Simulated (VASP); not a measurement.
# CsSiI3 (R3m) in VASP: single point with LDA

Aim: the single point of CsSiI3 with LDA.

Program: VASP 6.6.1. These are calculated values, not measurements. Logs are shortened: lines on timing, memory, paths and dates and some standing lists are left out, and cuts for length are marked.

### 1 The cell of the first run

The structure is trigonal, space group R3m (No. 160). Conventional cell: a = 8.485 Å, b = 8.485 Å, c = 11.074 Å, α = 90.00°, β = 90.00°, γ = 120.00°. Cs (site symmetry 3m) has 12 I at 4.25 to 4.45 Å and 7 Si at 5.10 to 5.40 Å within 5.6 Å. Within 3.6 Å of Si (site symmetry 3m) lie 6 I at 2.66 to 3.51 Å. Within 3.6 Å of I (site symmetry m) lie 2 Si at 2.66 to 3.51 Å.

### 2 Single point, LDA

POSCAR

```
CsSiI3
1.0
    4.2423070000      2.4492970000      3.6911690000
   -4.2423070000      2.4492970000      3.6911690000
    0.0000000000     -4.8985940000      3.6911690000
Cs Si I
1 1 3
Direct
    0.0010120000      0.0010120000      0.0010120000
    0.4626670000      0.4626670000      0.4626670000
    0.5018760000      0.5018760000      0.0293840000
    0.5018760000      0.0293840000      0.5018760000
    0.0293840000      0.5018760000      0.5018760000
```

INCAR.step1

```
SYSTEM = CsSiI3
PREC = Accurate
ENCUT = 400
EDIFF = 1E-6
ISMEAR = 0
SIGMA = 0.01
LREAL = .FALSE.
LASPH = .TRUE.
NELM = 120
ALGO = Normal
ISIF = 2
LWAVE = .FALSE.
LCHARG = .TRUE.
GGA = CA
NBANDS = 25
GGA_COMPAT = .FALSE.
NEDOS = 2001
LORBIT = 11
```

KPOINTS.step1

```
regular mesh
0
G
  3 3 3
  0 0 0
```

INCAR.step2

```
SYSTEM = CsSiI3
PREC = Accurate
ENCUT = 400
EDIFF = 1E-6
ISMEAR = -5
SIGMA = 0.01
LREAL = .FALSE.
LASPH = .TRUE.
NELM = 120
ALGO = Normal
ISIF = 2
LWAVE = .FALSE.
LCHARG = .FALSE.
GGA = CA
LORBIT = 11
NBANDS = 25
NEDOS = 1001
ICHARG = 11
GGA_COMPAT = .FALSE.
```

KPOINTS.step2

```
regular mesh
0
G
  5 5 5
  0 0 0
```

Potentials or basis: VASP PAW LDA potentials, release 64 (Cs_sv, Si, I).

Command:

```
cat potpaw_LDA.64/Cs_sv/POTCAR potpaw_LDA.64/Si/POTCAR potpaw_LDA.64/I/POTCAR > POTCAR
cp INCAR.step1 INCAR
cp KPOINTS.step1 KPOINTS
mpirun -np 1 vasp_std > vasp.out
cp INCAR.step2 INCAR
cp KPOINTS.step2 KPOINTS
mpirun -np 1 vasp_std > vasp.out
```

OUTCAR:

```text
SYSTEM = CsSiI3
   PREC = Accurate
   ENCUT = 400
   EDIFF = 1E-6
   ISMEAR = -5
   LREAL = .FALSE.
   LASPH = .TRUE.
   NELM = 120
   ISIF = 2
   GGA = CA
   LORBIT = 11
   ICHARG = 11

 ion  position               nearest neighbor table
   1  0.001  0.001  0.001-
   2  0.463  0.463  0.463-   3 2.66   4 2.66   5 2.66
   3  0.502  0.502  0.029-   2 2.66
   4  0.502  0.029  0.502-   2 2.66
   5  0.029  0.502  0.502-   2 2.66

  LATTYP: Found a trigonal (rhomboedric) cell.
 ALAT       =     6.1335921826
 COS(alpha) =     0.0432369615

  Lattice vectors:

 A1 = (   4.2423070000,   2.4492970000,   3.6911690000)
 A2 = (  -4.2423070000,   2.4492970000,   3.6911690000)
 A3 = (   0.0000000000,  -4.8985940000,   3.6911690000)

Analysis of symmetry for initial positions (statically):
=====================================================================
 Subroutine PRICEL returns:
 Original cell was already a primitive cell.

 Routine SETGRP: Setting up the symmetry group for a
 trigonal (rhombohedral) supercell.

 Subroutine GETGRP returns: Found  6 space group operations
 (whereof  6 operations were pure point group operations)
 out of a pool of 12 trial point group operations.

The static configuration has the point symmetry C_3v.

Analysis of symmetry for dynamics (positions and initial velocities):
=====================================================================
 Subroutine PRICEL returns:
 Original cell was already a primitive cell.

 Routine SETGRP: Setting up the symmetry group for a
 trigonal (rhombohedral) supercell.

 Subroutine GETGRP returns: Found  6 space group operations
 (whereof  6 operations were pure point group operations)
 out of a pool of 12 trial point group operations.

The dynamic configuration has the point symmetry C_3v.

 Subroutine INISYM returns: Found  6 space group operations
 (whereof  6 operations are pure point group operations),
 and found     1 'primitive' translations

----------------------------------------------------------------------------------------

                                     Primitive cell

  volume of cell :     230.1223

  direct lattice vectors                    reciprocal lattice vectors
     4.242307000  2.449297000  3.691169000     0.117860400  0.068046736  0.090305628
    -4.242307000  2.449297000  3.691169000    -0.117860400  0.068046736  0.090305628
     0.000000000 -4.898594000  3.691169000     0.000000000 -0.136093472  0.090305628

  length of vectors
     6.133592183  6.133592183  6.133592077     0.163329540  0.163329540  0.163329543

  position of ions in fractional coordinates (direct lattice)
     0.001012000  0.001012000  0.001012000
     0.462667000  0.462667000  0.462667000
     0.501876000  0.501876000  0.029384000
     0.501876000  0.029384000  0.501876000
     0.029384000  0.501876000  0.501876000

  ion indices of the primitive-cell ions
   primitive index   ion index
                 1           1
                 2           2
                 3           3
                 4           4
                 5           5

----------------------------------------------------------------------------------------

 KPOINTS: regular mesh

Automatic generation of k-mesh.
 Grid dimensions read from file:
 generate k-points for:    5    5    5

 Generating k-lattice:

  Cartesian coordinates                     Fractional coordinates (reciprocal lattice)
     0.023572080  0.013609347  0.018061126     0.200000000  0.000000000 -0.000000000
    -0.023572080  0.013609347  0.018061126     0.000000000  0.200000000 -0.000000000
     0.000000000 -0.027218694  0.018061126    -0.000000000 -0.000000000  0.200000000

  Length of vectors
     0.032665908  0.032665908  0.032665909

  Shift w.r.t. Gamma in fractional coordinates (k-lattice)
     0.000000000  0.000000000  0.000000000

 TETIRR: Found     65 inequivalent tetrahedra from      750

 Subroutine IBZKPT returns following result:
 ===========================================

 Found     19 irreducible k-points:

 Following reciprocal coordinates:
            Coordinates               Weight
  0.000000  0.000000  0.000000      1.000000
  0.200000 -0.000000  0.000000      6.000000
  0.400000 -0.000000  0.000000      6.000000
  0.200000  0.200000  0.000000      6.000000
  0.400000  0.200000  0.000000     12.000000
 -0.400000  0.200000 -0.000000     12.000000
[... 11 lines left out ...]
  0.400000  0.400000  0.400000      2.000000
 -0.400000  0.400000  0.400000      6.000000
   k-points           NKPTS =     19   k-points in BZ     NKDIM =     19   number of bands    NBANDS=     25
   number of dos      NEDOS =   1001   number of ions     NIONS =      5
   total plane-waves  NPLWV =  64000
   dimension x,y,z NGX =    40 NGY =   40 NGZ =   40
   dimension x,y,z NGXF=    80 NGYF=   80 NGZF=   80
   ions per type =               1   1   3
   NGX,Y,Z   is equivalent  to a cutoff of  10.84, 10.84, 10.84 a.u.
   NGXF,Y,Z  is equivalent  to a cutoff of  21.68, 21.68, 21.68 a.u.
 SYSTEM =  CsSiI3
   PREC   = accura    normal or accurate (medium, high low for compatibility)
   ISTART =      0    job   : 0-new  1-cont  2-samecut
   ICHARG =     11    charge: 1-file 2-atom 10-const
   ISPIN  =      1    spin polarized calculation?
   LNONCOLLINEAR =      F non collinear calculations
   LSORBIT =      F    spin-orbit coupling
   LASPH  =      T    aspherical Exc in radial PAW
   ENCUT  =  400.0 eV  29.40 Ry    5.42 a.u.  10.00 10.00 10.00*2*pi/ulx,y,z
   NELM   =    120;   NELMIN=  2; NELMDL=  0     # of ELM steps
   EDIFF  = 0.1E-05   stopping-criterion for ELM
   LREAL  =      F    real-space projection
   EDIFFG = 0.1E-04   stopping-criterion for IOM
   NSW    =      0    number of steps for IOM
   IBRION =     -1    ionic relax: 0-MD 1-quasi-New 2-CG
   NFREE  =      0    steps in history (QN), initial steepest desc. (CG)
   ISIF   =      2    stress and relaxation
   ISYM   =      2    0-nonsym 1-usesym 2-fastsym
   POTIM  = 0.5000    time-step for ionic-motion
   TEBEG  =    0.0;   TEEND  =   0.0 temperature during run
   PSTRESS=    0.0 pullay stress
   NELECT =      34.0000    total number of electrons
   NUPDOWN=      -1.0000    fix difference up-down
   EMIN   =  10.00;   EMAX   =-10.00  energy-range for DOS
   EFERMI =   0.00;   METHOD = LEGACY
   ISMEAR =    -5;   SIGMA  =   0.01  broadening in eV -4-tet -1-fermi 0-gaus
   EFERMI_NEDOS =   21; number of points for ismear=-14 and -15
   IALGO  =     38    algorithm
   IMIX   =      4    mixing-type and parameters
     AMIX     =   0.40;   BMIX     =  1.00
     AMIX_MAG =   1.60;   BMIX_MAG =  1.00
  volume/ion in A,a.u.               =      46.02       310.59
  Fermi-wavevector in a.u.,A,eV,Ry     =   0.865462  1.635487 10.191107  0.749025
  Thomas-Fermi vector in A             =   1.983709
   LORBIT       =     11    0 simple, 1 ext, 2 COOP (PROOUT), +10 PAW based schemes
   GGA     = CA    functional components
   LHFCALC =     F    Hartree Fock is set to
   AEXX    =    0.0000 exact exchange contribution
   IVDW    =     0    specifies the selected vdW correction
   LEPSILON=     F    determine dielectric tensor
   LRPA    =     F    only Hartree local field effects (RPA)
 non-spin polarized calculation
 Fermi weights with tetrahedron method with Bloechl corrections
  energy-cutoff  :      400.00
  volume of cell :      230.12
 maximum number of plane-waves:      4209

 number of electron      34.0000006 magnetization

 Free energy of the ion-electron system (eV)
  ---------------------------------------------------
  ext. energy  EPLUGINS =         0.00000000
  ---------------------------------------------------
  free energy    TOTEN  =       -16.34847778 eV

  energy without entropy =      -16.34847778  energy(sigma->0) =      -16.34847778

 E-fermi :   1.7827     XC(G=0):  -7.7881

 val. band max:        1.7612507829   @ k =  -0.4000   0.4000   0.4000
 cond. band min:       3.3883424847   @ k =  -0.4000   0.4000   0.4000
 fundamental gap:      1.6270917018
 Fermi energy:         1.7826544642

 k-point     1 :       0.0000    0.0000    0.0000
  band No.  band energies     occupation
      1     -19.7785      2.00000
      2     -11.1591      2.00000
      3     -10.3522      2.00000
      4     -10.3522      2.00000
      5      -6.5806      2.00000
      6      -6.5806      2.00000
[... 17 lines left out ...]
     24       6.7264      0.00000
     25       6.7449      0.00000

 k-point     2 :       0.2000   -0.0000    0.0000
  band No.  band energies     occupation
      1     -19.7783      2.00000
      2     -11.1191      2.00000
      3     -10.4012      2.00000
      4     -10.3510      2.00000
      5      -6.5771      2.00000
      6      -6.5752      2.00000
[... 17 lines left out ...]
     24       6.2960      0.00000
     25       6.7471      0.00000

 k-point     3 :       0.4000   -0.0000    0.0000
  band No.  band energies     occupation
      1     -19.7780      2.00000
      2     -11.0400      2.00000
      3     -10.4948      2.00000
      4     -10.3491      2.00000
      5      -6.5716      2.00000
      6      -6.5699      2.00000
[... 17 lines left out ...]
     24       6.4861      0.00000
     25       7.0642      0.00000

 k-point     4 :       0.2000    0.2000    0.0000
  band No.  band energies     occupation
      1     -19.7781      2.00000
      2     -11.0842      2.00000
      3     -10.4067      2.00000
      4     -10.3811      2.00000
      5      -6.5786      2.00000
      6      -6.5730      2.00000
[... 17 lines left out ...]
     24       6.3804      0.00000
     25       6.7529      0.00000

 k-point     5 :       0.4000    0.2000    0.0000
  band No.  band energies     occupation
      1     -19.7778      2.00000
      2     -11.0060      2.00000
      3     -10.4888      2.00000
      4     -10.3848      2.00000
      5      -6.5740      2.00000
      6      -6.5697      2.00000
[... 17 lines left out ...]
     24       6.6976      0.00000
     25       7.1133      0.00000

 k-point     6 :      -0.4000    0.2000   -0.0000
  band No.  band energies     occupation
      1     -19.7778      2.00000
      2     -10.9984      2.00000
      3     -10.5035      2.00000
      4     -10.3817      2.00000
      5      -6.5739      2.00000
      6      -6.5673      2.00000
[... 17 lines left out ...]
     24       6.6358      0.00000
     25       7.2120      0.00000
[... 253 lines left out ...]
 k-point    16 :      -0.2000    0.4000    0.2000
  band No.  band energies     occupation
      1     -19.7777      2.00000
      2     -10.9616      2.00000
      3     -10.4975      2.00000
      4     -10.4186      2.00000
      5      -6.5806      2.00000
      6      -6.5738      2.00000
[... 17 lines left out ...]
     24       6.9078      0.00000
     25       7.3480      0.00000

 k-point    17 :      -0.4000   -0.4000    0.2000
  band No.  band energies     occupation
      1     -19.7774      2.00000
      2     -10.8951      2.00000
      3     -10.4881      2.00000
      4     -10.4818      2.00000
      5      -6.5873      2.00000
      6      -6.5841      2.00000
[... 17 lines left out ...]
     24       6.7902      0.00000
     25       7.2929      0.00000

 k-point    18 :       0.4000    0.4000    0.4000
  band No.  band energies     occupation
      1     -19.7772      2.00000
      2     -10.8659      2.00000
      3     -10.4822      2.00000
      4     -10.4822      2.00000
      5      -6.6018      2.00000
      6      -6.6018      2.00000
[... 17 lines left out ...]
     24       6.4330      0.00000
     25       7.3315      0.00000

 k-point    19 :      -0.4000    0.4000    0.4000
  band No.  band energies     occupation
      1     -19.7772      2.00000
      2     -10.8500      2.00000
      3     -10.5035      2.00000
      4     -10.4827      2.00000
      5      -6.5996      2.00000
      6      -6.5993      2.00000
[... 17 lines left out ...]
     24       6.5025      0.00000
     25       7.4199      0.00000

------------------------ aborting loop because EDIFF is reached ----------------------------------------

  FORCE on cell =-STRESS in cart. coord.  units (eV):
  Direction    XX          YY          ZZ          XY          YZ          ZX
  --------------------------------------------------------------------------------------
  -------------------------------------------------------------------------------------
  Total       -2.5266566     -2.5266565     -2.5150396      0.0000000     -0.0000000      0.0000000
  in kB      -17.5913061    -17.5913048    -17.5104248      0.0000000     -0.0000000      0.0000000
  external PRESSURE =     -17.5643452 kB  Pullay stress =       0.0000000 kB

 VOLUME and BASIS-vectors are now :
 -----------------------------------------------------------------------------
  energy-cutoff  :      400.00
  volume of cell :      230.12
      direct lattice vectors                 reciprocal lattice vectors
     4.242307000  2.449297000  3.691169000     0.117860400  0.068046736  0.090305628
    -4.242307000  2.449297000  3.691169000    -0.117860400  0.068046736  0.090305628
     0.000000000 -4.898594000  3.691169000     0.000000000 -0.136093472  0.090305628

 POSITION                                       TOTAL-FORCE (eV/Angst)
 -----------------------------------------------------------------------------------
      0.00000      0.00000      0.01121         0.000000      0.000000      0.000661
      0.00000      0.00000      5.12335         0.000000      0.000000      0.072206
      0.00000      2.31455      3.81348         0.000000      0.032894     -0.024289
      2.00446     -1.15727      3.81348         0.028487     -0.016447     -0.024289
     -2.00446     -1.15727      3.81348        -0.028487     -0.016447     -0.024289
 -----------------------------------------------------------------------------------
    total drift:                               -0.000000      0.000001     -0.005837

  FREE ENERGIE OF THE ION-ELECTRON SYSTEM (eV)
  ---------------------------------------------------
  free  energy   TOTEN  =       -16.3484777840 eV

  energy  without entropy=      -16.3484777840  energy(sigma->0) =      -16.34847778

 total charge

# of ion       s       p       d       tot
------------------------------------------
    1        1.834   4.684   0.015   6.533
    2        0.953   0.560   0.000   1.513
    3        1.517   2.765   0.016   4.299
    4        1.517   2.765   0.016   4.299
    5        1.517   2.765   0.016   4.299
--------------------------------------------------
tot          7.338  13.539   0.064  20.941
```

Run time: 1.8 min. Hardware: 1 thread of Intel Xeon 8259CL, shared host; peak memory 0.22 GiB.

What came out:

* Valence electrons inside the program's atomic spheres: Cs 6.53; Si 1.51; I 4.30

Caveat: spin-orbit coupling is left out, which moves the levels of the heavy elements.
